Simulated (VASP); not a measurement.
# InGa3Se2 (P4mm) in VASP: notebook

The runs below take InGa3Se2 through single point, relaxation of cell and atoms, with PBE.

Program: VASP 6.6.1. These are calculated values, not measurements. Logs are shortened: lines on timing, memory, paths and dates and some standing lists are left out, and cuts for length are marked.

### 1 The cell of the first run

The structure is tetragonal, space group P4mm (No. 99). Conventional cell: a = 5.414 Å, b = 5.414 Å, c = 6.123 Å, α = 90.00°, β = 90.00°, γ = 90.00°. In (site symmetry 4mm) has 4 Se at 2.73 Å and 2 Ga at 2.80 to 3.32 Å within 3.6 Å. Ga (site symmetry 4mm) has 4 Ga at 2.75 Å and 2 In at 2.80 to 3.32 Å within 3.6 Å. Within 3.2 Å of Ga (site symmetry 2mm) lie 1 Se at 2.43 Å and 2 Ga at 2.75 Å. Within 3.2 Å of Se (site symmetry 2mm) lie 1 Ga at 2.43 Å and 2 In at 2.73 Å.

The cell was generated, and may not be a known phase.

### 2 Single point, PBE

Contents of INCAR:

```
PREC     = Accurate       # precision mode
ENCUT    = 520            # plane-wave cutoff, eV
EDIFF    = 1E-6           # SCF threshold, eV
ISMEAR   = 0              # smearing method
SIGMA    = 0.1            # smearing width, eV
LREAL    = F              # projectors in reciprocal space
LASPH    = T              # aspherical terms in the spheres
NELM     = 80             # most SCF steps
ALGO     = Normal         # electronic algorithm
ISIF     = 2              # what is computed and relaxed
LWAVE    = F              # write WAVECAR
LCHARG   = T              # write CHGCAR
GGA      = PE             # functional
LELF     = T              # ELF
LVHAR    = T            
NBANDS   = 41             # bands
```

Contents of KPOINTS:

```
regular mesh
0
Gamma
  4 4 4
```

Contents of POSCAR:

```
InGa3Se2
1.0
    5.4141191467      0.0000000000      0.0000000000
    0.0000000000      5.4141191467      0.0000000000
    0.0000000000      0.0000000000      6.1228909712
In Ga Se
1 3 2
Direct
    0.0000000000      0.0000000000      0.0390170490
    0.0000000000      0.0000000000      0.4971019424
    0.5000000000      0.0000000000      0.5797823344
    0.0000000000      0.5000000000      0.5797823344
    0.5000000000      0.0000000000      0.9764384949
    0.0000000000      0.5000000000      0.9764384949
```

Potentials or basis: VASP PAW PBE potentials, release 64 (In_d, Ga_d, Se).

Launch:

```sh
$ cat potpaw_PBE.64/In_d/POTCAR potpaw_PBE.64/Ga_d/POTCAR potpaw_PBE.64/Se/POTCAR > POTCAR
$ mpirun -np 1 vasp_std > vasp.out
```

OUTCAR:

```text
PREC = Accurate
   ENCUT = 520
   EDIFF = 1E-6
   ISMEAR = 0
   LREAL = F
   LASPH = T
   NELM = 80
   ISIF = 2
   GGA = PE

 ion  position               nearest neighbor table
   1  0.000  0.000  0.039-   5 2.73   6 2.73   6 2.73   5 2.73   2 2.80   2 3.32
   2  0.000  0.000  0.497-   3 2.75   4 2.75   4 2.75   3 2.75   1 2.80   1 3.32
   3  0.500  0.000  0.580-   5 2.43   2 2.75   2 2.75
   4  0.000  0.500  0.580-   6 2.43   2 2.75   2 2.75
   5  0.500  0.000  0.976-   3 2.43   1 2.73   1 2.73
   6  0.000  0.500  0.976-   4 2.43   1 2.73   1 2.73

  LATTYP: Found a simple tetragonal cell.
 ALAT       =     5.4141191467
 C/A-ratio  =     1.1309117523

  Lattice vectors:

 A1 = (   5.4141191467,   0.0000000000,   0.0000000000)
 A2 = (   0.0000000000,   5.4141191467,   0.0000000000)
 A3 = (   0.0000000000,   0.0000000000,   6.1228909712)

Analysis of symmetry for initial positions (statically):
=====================================================================
 Subroutine PRICEL returns:
 Original cell was already a primitive cell.

 Routine SETGRP: Setting up the symmetry group for a
 simple tetragonal supercell.

 Subroutine GETGRP returns: Found  8 space group operations
 (whereof  8 operations were pure point group operations)
 out of a pool of 16 trial point group operations.

The static configuration has the point symmetry C_4v.

Analysis of symmetry for dynamics (positions and initial velocities):
=====================================================================
 Subroutine PRICEL returns:
 Original cell was already a primitive cell.

 Routine SETGRP: Setting up the symmetry group for a
 simple tetragonal supercell.

 Subroutine GETGRP returns: Found  8 space group operations
 (whereof  8 operations were pure point group operations)
 out of a pool of 16 trial point group operations.

The dynamic configuration has the point symmetry C_4v.

 Subroutine INISYM returns: Found  8 space group operations
 (whereof  8 operations are pure point group operations),
 and found     1 'primitive' translations

----------------------------------------------------------------------------------------

                                     Primitive cell

  volume of cell :     179.4784

  direct lattice vectors                    reciprocal lattice vectors
     5.414119147  0.000000000  0.000000000     0.184702252  0.000000000  0.000000000
     0.000000000  5.414119147  0.000000000     0.000000000  0.184702252  0.000000000
     0.000000000  0.000000000  6.122890971     0.000000000  0.000000000  0.163321543

  length of vectors
     5.414119147  5.414119147  6.122890971     0.184702252  0.184702252  0.163321543

  position of ions in fractional coordinates (direct lattice)
     0.000000000  0.000000000  0.039017049
     0.000000000  0.000000000  0.497101942
     0.500000000  0.000000000  0.579782334
     0.000000000  0.500000000  0.579782334
     0.500000000  0.000000000  0.976438495
     0.000000000  0.500000000  0.976438495

  ion indices of the primitive-cell ions
   primitive index   ion index
                 1           1
                 2           2
                 3           3
                 4           4
                 5           5
                 6           6

----------------------------------------------------------------------------------------

 KPOINTS: regular mesh

Automatic generation of k-mesh.
 Grid dimensions read from file:
 generate k-points for:    4    4    4

 Generating k-lattice:

  Cartesian coordinates                     Fractional coordinates (reciprocal lattice)
     0.046175563  0.000000000  0.000000000     0.250000000  0.000000000  0.000000000
     0.000000000  0.046175563  0.000000000     0.000000000  0.250000000  0.000000000
     0.000000000  0.000000000  0.040830386     0.000000000  0.000000000  0.250000000

  Length of vectors
     0.046175563  0.046175563  0.040830386

  Shift w.r.t. Gamma in fractional coordinates (k-lattice)
     0.000000000  0.000000000  0.000000000

 Subroutine IBZKPT returns following result:
 ===========================================

 Found     18 irreducible k-points:

 Following reciprocal coordinates:
            Coordinates               Weight
  0.000000  0.000000  0.000000      1.000000
  0.250000  0.000000  0.000000      4.000000
  0.500000  0.000000  0.000000      2.000000
  0.250000  0.250000  0.000000      4.000000
  0.500000  0.250000  0.000000      4.000000
  0.500000  0.500000  0.000000      1.000000
[... 10 lines left out ...]
  0.500000  0.250000  0.500000      4.000000
  0.500000  0.500000  0.500000      1.000000
   k-points           NKPTS =     18   k-points in BZ     NKDIM =     18   number of bands    NBANDS=     41
   number of dos      NEDOS =    301   number of ions     NIONS =      6
   total plane-waves  NPLWV =  76800
   dimension x,y,z NGX =    40 NGY =   40 NGZ =   48
   dimension x,y,z NGXF=    80 NGYF=   80 NGZF=   96
   ions per type =               1   3   2
   NGX,Y,Z   is equivalent  to a cutoff of  12.28, 12.28, 13.03 a.u.
   NGXF,Y,Z  is equivalent  to a cutoff of  24.56, 24.56, 26.07 a.u.
 SYSTEM =  unknown system
   PREC   = accura    normal or accurate (medium, high low for compatibility)
   ISTART =      0    job   : 0-new  1-cont  2-samecut
   ICHARG =      2    charge: 1-file 2-atom 10-const
   ISPIN  =      1    spin polarized calculation?
   LNONCOLLINEAR =      F non collinear calculations
   LSORBIT =      F    spin-orbit coupling
   LASPH  =      T    aspherical Exc in radial PAW
   ENCUT  =  520.0 eV  38.22 Ry    6.18 a.u.  10.07 10.07 11.38*2*pi/ulx,y,z
   NELM   =     80;   NELMIN=  2; NELMDL= -5     # of ELM steps
   EDIFF  = 0.1E-05   stopping-criterion for ELM
   LREAL  =      F    real-space projection
[... 7 lines left out ...]
   TEBEG  =    0.0;   TEEND  =   0.0 temperature during run
   PSTRESS=    0.0 pullay stress
   NELECT =      64.0000    total number of electrons
   NUPDOWN=      -1.0000    fix difference up-down
   EMIN   =  10.00;   EMAX   =-10.00  energy-range for DOS
   EFERMI =   0.00;   METHOD = LEGACY
   ISMEAR =     0;   SIGMA  =   0.10  broadening in eV -4-tet -1-fermi 0-gaus
   EFERMI_NEDOS =   21; number of points for ismear=-14 and -15
   IALGO  =     38    algorithm
   IMIX   =      4    mixing-type and parameters
     AMIX     =   0.40;   BMIX     =  1.00
     AMIX_MAG =   1.60;   BMIX_MAG =  1.00
  volume/ion in A,a.u.               =      29.91       201.86
  Fermi-wavevector in a.u.,A,eV,Ry     =   1.160907  2.193796 18.336642  1.347705
  Thomas-Fermi vector in A             =   2.297485
   LORBIT       =      0    0 simple, 1 ext, 2 COOP (PROOUT), +10 PAW based schemes
   GGA     = PE    functional components
   LHFCALC =     F    Hartree Fock is set to
   AEXX    =    0.0000 exact exchange contribution
   IVDW    =     0    specifies the selected vdW correction
   LEPSILON=     F    determine dielectric tensor
   LRPA    =     F    only Hartree local field effects (RPA)
 non-spin polarized calculation
 Gauss-broadening in eV      SIGMA  =   0.10
  energy-cutoff  :      520.00
  volume of cell :      179.48
 maximum number of plane-waves:      4876
   NGX = 21   NGY = 21   NGZ = 23

 number of electron      64.0000034 magnetization

 Free energy of the ion-electron system (eV)
  ---------------------------------------------------
  ext. energy  EPLUGINS =         0.00000000
  ---------------------------------------------------
  free energy    TOTEN  =       -18.12277081 eV

  energy without entropy =      -18.10678492  energy(sigma->0) =      -18.11477787

 E-fermi :   2.1986     XC(G=0):  -8.5009

 val. band max:        2.1976131563   @ k =   0.2500   0.2500   0.2500
 cond. band min:       2.2066282310   @ k =   0.0000   0.0000   0.0000
 fundamental gap:      0.0090150747
 Fermi energy:         2.1985732741

 k-point     1 :       0.0000    0.0000    0.0000
  band No.  band energies     occupation
      1     -12.5592      2.00000
      2     -12.5325      2.00000
      3     -12.5064      2.00000
      4     -12.4834      2.00000
      5     -12.4813      2.00000
      6     -12.3984      2.00000
[... 33 lines left out ...]
     40       7.3860      0.00000
     41       8.0903      0.00000

 k-point     2 :       0.2500    0.0000    0.0000
  band No.  band energies     occupation
      1     -12.5467      2.00000
      2     -12.5220      2.00000
      3     -12.4962      2.00000
      4     -12.4738      2.00000
      5     -12.4647      2.00000
      6     -12.4128      2.00000
[... 33 lines left out ...]
     40       8.4634      0.00000
     41       8.7700      0.00000

 k-point     3 :       0.5000    0.0000    0.0000
  band No.  band energies     occupation
      1     -12.5420      2.00000
      2     -12.4964      2.00000
      3     -12.4764      2.00000
      4     -12.4668      2.00000
      5     -12.4442      2.00000
      6     -12.4387      2.00000
[... 33 lines left out ...]
     40       8.0096      0.00000
     41       8.3415      0.00000

 k-point     4 :       0.2500    0.2500    0.0000
  band No.  band energies     occupation
      1     -12.5241      2.00000
      2     -12.5200      2.00000
      3     -12.4795      2.00000
      4     -12.4727      2.00000
      5     -12.4488      2.00000
      6     -12.4171      2.00000
[... 561 lines left out ...]
     40       6.8588      0.00000
     41       8.7258      0.00000

 k-point    17 :       0.5000    0.2500    0.5000
  band No.  band energies     occupation
      1     -12.5102      2.00000
      2     -12.4725      2.00000
      3     -12.4605      2.00000
      4     -12.4464      2.00000
      5     -12.4292      2.00000
      6     -12.4162      2.00000
[... 33 lines left out ...]
     40       6.8546      0.00000
     41       7.5335      0.00000

 k-point    18 :       0.5000    0.5000    0.5000
  band No.  band energies     occupation
      1     -12.4602      2.00000
      2     -12.4602      2.00000
      3     -12.4471      2.00000
      4     -12.4471      2.00000
      5     -12.4447      2.00000
      6     -12.4015      2.00000
[... 33 lines left out ...]
     40       6.6856      0.00000
     41       7.4778      0.00000

------------------------ aborting loop because EDIFF is reached ----------------------------------------

  FORCE on cell =-STRESS in cart. coord.  units (eV):
  Direction    XX          YY          ZZ          XY          YZ          ZX
  --------------------------------------------------------------------------------------
  -------------------------------------------------------------------------------------
  Total        0.3414328      0.3414328      0.4393774      0.0000000     -0.0000000      0.0000000
  in kB        3.0479209      3.0479209      3.9222580      0.0000000     -0.0000000      0.0000000
  external PRESSURE =       3.3393666 kB  Pullay stress =       0.0000000 kB

 VOLUME and BASIS-vectors are now :
 -----------------------------------------------------------------------------
  energy-cutoff  :      520.00
  volume of cell :      179.48
      direct lattice vectors                 reciprocal lattice vectors
     5.414119147  0.000000000  0.000000000     0.184702252  0.000000000  0.000000000
     0.000000000  5.414119147  0.000000000     0.000000000  0.184702252  0.000000000
     0.000000000  0.000000000  6.122890971     0.000000000  0.000000000  0.163321543

 POSITION                                       TOTAL-FORCE (eV/Angst)
 -----------------------------------------------------------------------------------
      0.00000      0.00000      0.23890        -0.000000      0.000000      0.012247
      0.00000      0.00000      3.04370         0.000000     -0.000000     -0.009752
      2.70706      0.00000      3.54994         0.000000     -0.000000     -0.018328
      0.00000      2.70706      3.54994        -0.000000     -0.000000     -0.018328
      2.70706      0.00000      5.97863        -0.000000     -0.000000      0.017080
      0.00000      2.70706      5.97863        -0.000000     -0.000000      0.017080
 -----------------------------------------------------------------------------------
    total drift:                               -0.000000     -0.000000      0.003375

  FREE ENERGIE OF THE ION-ELECTRON SYSTEM (eV)
  ---------------------------------------------------
  free  energy   TOTEN  =       -18.1227708084 eV

  energy  without entropy=      -18.1067849225  energy(sigma->0) =      -18.11477787
```

Run time: 65 s. Hardware: 1 thread of Intel Xeon 6975P-C (Granite Rapids), shared host; peak memory 0.33 GiB.

What came out:

- Free energy: -18.1228 eV
- Pressure: 0.3 GPa
- Largest force: 0.018 eV/Å
- Band gap on the k mesh: zero (bands 32 and 33 overlap by 1.20 eV)

Forces in eV/Å, atoms in the order of the input:
```
In   0.000  0.000  0.012
Ga   0.000  0.000 -0.010
Ga   0.000  0.000 -0.018
Ga   0.000  0.000 -0.018
Se   0.000  0.000  0.017
Se   0.000  0.000  0.017
```

Caveat: spin-orbit coupling is left out, which moves the levels of the heavy elements.

(Continued in part 2 of 2.)

The gap in the log of VASP goes by the Fermi energy; the results here count the filled bands.